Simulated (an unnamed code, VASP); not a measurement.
## CsCl in VASP and in the unnamed code

File INCAR:

```
SYSTEM = CsCl
PREC = Accurate
ENCUT = 500
EDIFF = 1E-6
ISMEAR = 0
SIGMA = 0.05
LREAL = .False.
LASPH = .True.
NELM = 120
ALGO = Normal
ISIF = 2
LWAVE = .False.
LCHARG = .True.
GGA = PE
LELF = .True.
LVHAR = .True.
NBANDS = 15
GGA_COMPAT = .False.
```

KPOINTS

```
regular mesh
0
Gamma
  6 6 6
  0 0 0
```

POSCAR

```
CsCl
1.0
    4.0199250000      0.0000000000      0.0000000000
    0.0000000000      4.0199250000      0.0000000000
    0.0000000000      0.0000000000      4.0199250000
Cs Cl
1 1
Direct
    0.0000000000      0.0000000000      0.0000000000
    0.5000000000      0.5000000000      0.5000000000
```

Input for the unnamed code:

```yaml
crystal:
  lattice:
    - [4.019925, 0.0, 0.0]
    - [0.0, 4.019925, 0.0]
    - [0.0, 0.0, 4.019925]
  atoms:
    - { symbol: Cs, position: [0.0, 0.0, 0.0] }
    - { symbol: Cl, position: [0.5, 0.5, 0.5] }
basis:
  ecutwfc: 420
kpoints:
  mp_grid: { grid: [6, 6, 6] }
hamiltonian:
  xc: pbe
scf:
  occupations: { method: gaussian, width: 0.05 }
output:
  forces: true
  stress: true
  eigenvalues: true
```

Change from the starting cell: strain -0.025 along x and y, -0.025 along z, atoms carried along.

Alike in both runs: task single point; functional PBE; k mesh 6 × 6 × 6; occupations gaussian, width 0.05 eV; no spin polarisation.

|  | VASP | unnamed code |
| --- | --- | --- |
| version | VASP 6.6.1 | unnamed code |
| potentials or method | VASP PAW PBE potentials, release 64 (Cs_sv, Cl), cutoff 500 eV | scalar-relativistic, plane waves, PAW |
| valence electrons in the cell | 16 | 16 |

|  | VASP | unnamed code | unnamed code less VASP |
| --- | --- | --- | --- |
| gap on the k mesh at the Fermi level (eV) | 5.31 | 5.32 | +0.012 |
| least direct gap on the mesh (eV) | 5.31 | 5.32 | +0.012 |
| pressure (GPa) | 2.8 | 2.8 | -0.05 |

The functional is the same, so the differences come from potentials, cutoffs and numerics.

Neither program's run includes spin-orbit coupling.

How long it took:

|  | VASP | unnamed code |
| --- | --- | --- |
| wall time | not given | 1.2 s |
| run on | 1 core | 1 thread |
| processor | Intel Xeon 8259CL | Arm Neoverse V1 |
| launch command | `mpirun -np 1 vasp_std > vasp.out` | `dft run input.yaml --threads 1 --pin off --max-ram 2560MiB --backend cpu --events-out ev --progress --plain --runs-dir out` |

Each run was timed once on a shared host, so it is rough. A time includes anything else that the run computed. The unnamed code was a development build. These times show the scale of the cost.
